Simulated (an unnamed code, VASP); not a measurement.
**BP: VASP beside the unnamed code**

```xyz
2
Lattice="-0.0166 2.2458 2.2458 2.2458 -0.0166 2.2458 2.2458 2.2458 -0.0166" Properties=species:S:1:pos:R:3 pbc="T T T"
B    -0.0016   -0.0016   -0.0016
P     1.1204    1.1204    1.1204
```

Change from the starting cell: strained cell.

Alike in both runs: functional PBEsol; k mesh 9 × 9 × 9; occupations gaussian, width 0.02 eV; no spin polarisation.

The unnamed code relaxed the structure, and its values are those at the end. VASP's run is a single point on that final structure, the one shown.

```csv
,VASP,unnamed code
version,VASP 6.6.1,unnamed code
potentials or method,"VASP PAW PBE potentials, release 64 (B, P), cutoff 500 eV","scalar-relativistic, plane waves, PAW"
valence electrons in the cell,8,8
```

The unnamed code gave:

| Property | Result |
| --- | --- |
| gap on the k mesh at the Fermi level (eV) | 1.04 |
| least direct gap on the mesh (eV) | 3.26 |
| pressure (GPa) | 1.4 |

Problem. What did VASP give for the same quantities?

Solution. gap on the k mesh at the Fermi level (eV): 1.04; least direct gap on the mesh (eV): 3.26; pressure (GPa): 1.5.

VASP's potentials were made for PBE, not for PBEsol, and the unnamed code warns of the same on its side. The functional is the same, so the differences come from potentials, cutoffs and numerics. The unnamed code's warnings: stress scf threshold loose.

Time and hardware:

|  | VASP | unnamed code |
| --- | --- | --- |
| wall time | not given | 2.2 s |
| run on | 1 core | 4 threads |
| processor | AMD EPYC 9R45 (Zen 5) | Arm Neoverse V1 |
| launch command | `mpirun -np 1 vasp_std > vasp.out` | `dft run input.yaml --threads 4 --pin off --max-ram 10240MiB --backend cpu --events-out ev --progress --plain --runs-dir out` |

Each run was timed once on a host shared with other jobs, which can slow it. The unnamed code's time covers its whole relaxation, of 3 steps. The unnamed code was a development build.
